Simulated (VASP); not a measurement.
# GaSb (F-43m) in VASP: elastic constants with PBEsol

Aim: the elastic constants of GaSb with PBEsol.

Everything below comes from runs of VASP 6.6.1. Logs are shortened: lines on timing, memory, paths and dates and some standing lists are left out, and cuts for length are marked.

## Step 1: The cell of the first run

It takes space group F-43m (No. 216, cubic). The conventional cell has a = 5.695 Å, b = 5.695 Å, c = 5.695 Å, α = 90.00°, β = 90.00°, γ = 90.00°. Within 3.3 Å of Ga (site symmetry -43m) lie 4 Sb at 2.47 Å. Within 3.3 Å of Sb (site symmetry -43m) lie 4 Ga at 2.47 Å.

## Step 2: Elastic constants, PBEsol

Contents of INCAR:

```
ALGO = Normal
EDIFF = 1E-8
ENCUT = 500
GGA = PS
GGA_COMPAT = F
IBRION = 6
ISIF = 3
ISMEAR = 0
LASPH = T
LCHARG = F
LREAL = F
LWAVE = F
NELM = 120
NFREE = 2
NSW = 1
POTIM = 0.015
PREC = Accurate
SIGMA = 0.01
```

Contents of KPOINTS:

```
k-points
0
Gamma
  12 12 12
```

Contents of POSCAR:

```
GaSb
1.0
    0.0000000000      2.8475422870      2.8475422870
    2.8475422870      0.0000000000      2.8475422870
    2.8475422870      2.8475422870      0.0000000000
Ga Sb
1 1
Direct
    0.0000000000      0.0000000000      0.0000000000
    0.7500000000      0.7500000000      0.7500000000
```

Potentials or basis: VASP PAW PBE potentials, release 64 (Ga_d, Sb).

Command:

```bash
cat potpaw_PBE.64/Ga_d/POTCAR potpaw_PBE.64/Sb/POTCAR > POTCAR
mpirun -np 1 vasp_std > vasp.out
```

OUTCAR:

```text
EDIFF = 1E-8
   ENCUT = 500
   GGA = PS
   IBRION = 6
   ISIF = 3
   ISMEAR = 0
   LASPH = T
   LREAL = F
   NELM = 120
   NFREE = 2
   NSW = 1
   POTIM = 0.015
   PREC = Accurate

 ion  position               nearest neighbor table
   1  0.000  0.000  0.000-   2 2.47   2 2.47   2 2.47   2 2.47
   2  0.750  0.750  0.750-   1 2.47   1 2.47   1 2.47   1 2.47

  LATTYP: Found a face centered cubic cell.
 ALAT       =     5.6950845740

  Lattice vectors:

 A1 = (   0.0000000000,   2.8475422870,   2.8475422870)
 A2 = (   2.8475422870,   0.0000000000,   2.8475422870)
 A3 = (   2.8475422870,   2.8475422870,   0.0000000000)

Analysis of symmetry for initial positions (statically):
=====================================================================
 Subroutine PRICEL returns:
 Original cell was already a primitive cell.

 Routine SETGRP: Setting up the symmetry group for a
 face centered cubic supercell.

 Subroutine GETGRP returns: Found 24 space group operations
 (whereof 24 operations were pure point group operations)
 out of a pool of 48 trial point group operations.

The static configuration has the point symmetry T_d .

Analysis of symmetry for dynamics (positions and initial velocities):
=====================================================================
 Subroutine PRICEL returns:
 Original cell was already a primitive cell.

 Routine SETGRP: Setting up the symmetry group for a
 face centered cubic supercell.

 Subroutine GETGRP returns: Found 24 space group operations
 (whereof 24 operations were pure point group operations)
 out of a pool of 48 trial point group operations.

The dynamic configuration has the point symmetry T_d .

 Subroutine INISYM returns: Found 24 space group operations
 (whereof 24 operations are pure point group operations),
 and found     1 'primitive' translations

[... 718 lines left out ...]
      6      -3.5230      2.00000
      7      -0.2202      2.00000
      8       3.6572      2.00000
      9       5.2277      2.00000
     10       9.1059      0.00000
     11      11.1033      0.00000
     12      11.8663      0.00000
     13      14.6521      0.00000

 [... further k-points ...]

------------------------ aborting loop because EDIFF is reached ----------------------------------------

  FORCE on cell =-STRESS in cart. coord.  units (eV):
  Direction    XX          YY          ZZ          XY          YZ          ZX
  --------------------------------------------------------------------------------------
  -------------------------------------------------------------------------------------
  Total        5.2526043      5.2574939      5.2574939      0.0000000     -0.2493130      0.0000000
  in kB      182.2404273    182.4100736    182.4100736      0.0000000     -8.6499760      0.0000000
  external PRESSURE =     182.3535248 kB  Pullay stress =       0.0000000 kB
[... 17 lines left out ...]
  FREE ENERGIE OF THE ION-ELECTRON SYSTEM (eV)
  ---------------------------------------------------
  free  energy   TOTEN  =        -7.6427001486 eV

  energy  without entropy=       -7.6427001486  energy(sigma->0) =       -7.64270015

 INTERNAL STRAIN TENSORS FROM STRAINED CELLS
 ============================================

 INTERNAL STRAIN TENSOR FOR ION    1 for displacements in x,y,z  (eV/Angst):
          X           Y           Z          XY          YZ          ZX
  --------------------------------------------------------------------------------
  x     0.00000    -0.00000    -0.00000     0.00000   -16.64995    -0.00000
  y     0.00000     0.00000    -0.00000     0.00000    -0.00000   -16.65005
  z     0.00000    -0.00000    -0.00000   -16.64998     0.00000     0.00000

 INTERNAL STRAIN TENSORS FROM DISPLACED ATOMS
 ============================================

 INTERNAL STRAIN TENSOR FOR ION    1 for displacements in x,y,z  (eV/Angst):
          X           Y           Z          XY          YZ          ZX
  --------------------------------------------------------------------------------
  x     0.00000     0.00000     0.00000     0.00000   -16.61759     0.00000
  y     0.00000     0.00000     0.00000     0.00000     0.00000   -16.61759
  z     0.00000     0.00000     0.00000   -16.61759     0.00000     0.00000

 INTERNAL STRAIN TENSOR FOR ION    2 for displacements in x,y,z  (eV/Angst):
          X           Y           Z          XY          YZ          ZX
  --------------------------------------------------------------------------------
  x     0.00000     0.00000     0.00000     0.00000    16.62038     0.00000
  y     0.00000     0.00000     0.00000     0.00000     0.00000    16.62038
  z     0.00000     0.00000     0.00000    16.62038     0.00000     0.00000

 Eigenvectors and eigenvalues of the dynamical matrix
 ----------------------------------------------------

   1 f  =    8.546901 THz    53.701762 2PiTHz  285.093923 cm-1    35.347126 meV
             X         Y         Z           dx          dy          dz
      0.000000  0.000000  0.000000     0.000000   -0.797052    0.000000
      4.271313  4.271313  4.271313     0.000000    0.603911    0.000000
[... 21 lines left out ...]
   6 f/i=    0.005049 THz     0.031727 2PiTHz    0.168433 cm-1     0.020883 meV
             X         Y         Z           dx          dy          dz
      0.000000  0.000000  0.000000    -0.386141    0.327502   -0.329160
      4.271313  4.271313  4.271313    -0.509635    0.432242   -0.434431

--------------------------------------------------------------------------------------------------------

 ELASTIC MODULI CONTR FROM IONIC RELAXATION (kBar)
 Direction    XX          YY          ZZ          XY          YZ          ZX
 --------------------------------------------------------------------------------
 XX          -0.0000      0.0000      0.0000      0.0000     -0.0000      0.0000
 YY           0.0000     -0.0000     -0.0000      0.0000      0.0000     -0.0000
 ZZ           0.0000     -0.0000     -0.0000     -0.0000      0.0000      0.0000
 XY           0.0000      0.0000     -0.0000   -722.9041      0.0000      0.0000
 YZ          -0.0000      0.0000      0.0000      0.0000   -722.9041      0.0000
 ZX           0.0000     -0.0000      0.0000      0.0000      0.0000   -722.9041
 --------------------------------------------------------------------------------

 TOTAL ELASTIC MODULI (kBar)
 Direction    XX          YY          ZZ          XY          YZ          ZX
 --------------------------------------------------------------------------------
 XX        1364.2753    959.6564    959.6564     -0.0000     -0.0000     -0.0000
 YY         959.6564   1364.2753    959.6564      0.0000      0.0000      0.0000
 ZZ         959.6564    959.6564   1364.2753     -0.0000      0.0000      0.0000
 XY          -0.0000      0.0000     -0.0000    427.0470      0.0000      0.0000
 YZ          -0.0000      0.0000      0.0000      0.0000    427.0470      0.0000
 ZX          -0.0000      0.0000      0.0000      0.0000      0.0000    427.0470
 --------------------------------------------------------------------------------
```

OSZICAR:

```text
N       E                     dE             d eps       ncg     rms          rms(c)
DAV:   1     0.804506316947E+02    0.80451E+02   -0.87975E+03  1872   0.180E+03
DAV:   2    -0.208137705073E+01   -0.82532E+02   -0.80067E+02  2077   0.321E+02
DAV:   3    -0.770743600415E+01   -0.56261E+01   -0.55953E+01  2337   0.730E+01
DAV:   4    -0.780304574592E+01   -0.95610E-01   -0.95588E-01  2162   0.108E+01
[... 204 lines left out ...]
DAV:   2    -0.764274640308E+01   -0.50707E-03   -0.62308E-03  9335   0.675E-01    0.628E-02
DAV:   3    -0.764270155829E+01    0.44845E-04   -0.15435E-04  8914   0.152E-01    0.161E-02
DAV:   4    -0.764270001918E+01    0.15391E-05   -0.14806E-05 10495   0.418E-02    0.439E-03
DAV:   5    -0.764270014329E+01   -0.12411E-06   -0.12332E-06  8195   0.128E-02    0.105E-03
DAV:   6    -0.764270014865E+01   -0.53569E-08   -0.61356E-08  9123   0.285E-03
  17 F= -.76427001E+01 E0= -.76427001E+01  d E =-.435115E-56
```

It took 17 min on 1 thread of Intel Xeon 6975P-C (Granite Rapids), shared host; peak memory 0.59 GiB.

What came out:

```
Elastic constants C11, C12, C44                         : 155, 114, 43 GPa
Voigt bulk modulus                                      : 128 GPa
Highest phonon frequency at Γ, LO-TO splitting left out : 285 cm⁻¹
```

Phonon frequencies in cm⁻¹ (negative: imaginary):
| q point | frequencies |
| --- | --- |
| (0.000, 0.000, 0.000) | 0 0 0 285 285 285 |

Elastic tensor in Voigt notation (GPa, in the Cartesian axes of the cell as first typed):
```
155 114 114   0   0   0
114 155 114   0   0   0
114 114 155   0   0   0
  0   0   0  43   0   0
  0   0   0   0  43   0
  0   0   0   0   0  43
```

Clamped-ion elastic tensor (GPa):
```
155 114 114   0   0   0
114 155 114   0   0   0
114 114 155   0   0   0
  0   0   0 115   0   0
  0   0   0   0 115   0
  0   0   0   0   0 115
```

Pressure term: the cell is under a pressure of 18.2 GPa, the mean of the first three numbers on the first "in kB" line of OUTCAR. That line isn't among those quoted here. By convention, VASP's IBRION = 6 tables give the curvature of the energy in logarithmic strain, while the moduli and stability follow from the slopes of stress against strain. In a stressed cell the two differ by the pressure in the nine constants of the upper-left block (C11, C12, …, C33). So 18.2 GPa was added to those nine, and the others, such as C44, are unchanged. That makes C11 155 GPa in place of 136, and the Voigt bulk modulus 128 GPa in place of 109. The table in the OUTCAR excerpt is as VASP printed it.

Caveat: the cell is under stress, which shifts elastic constants; the PAW data sets were made with another functional, which shifts forces and pressure a little; spin-orbit coupling is left out, which moves the levels of the heavy elements.
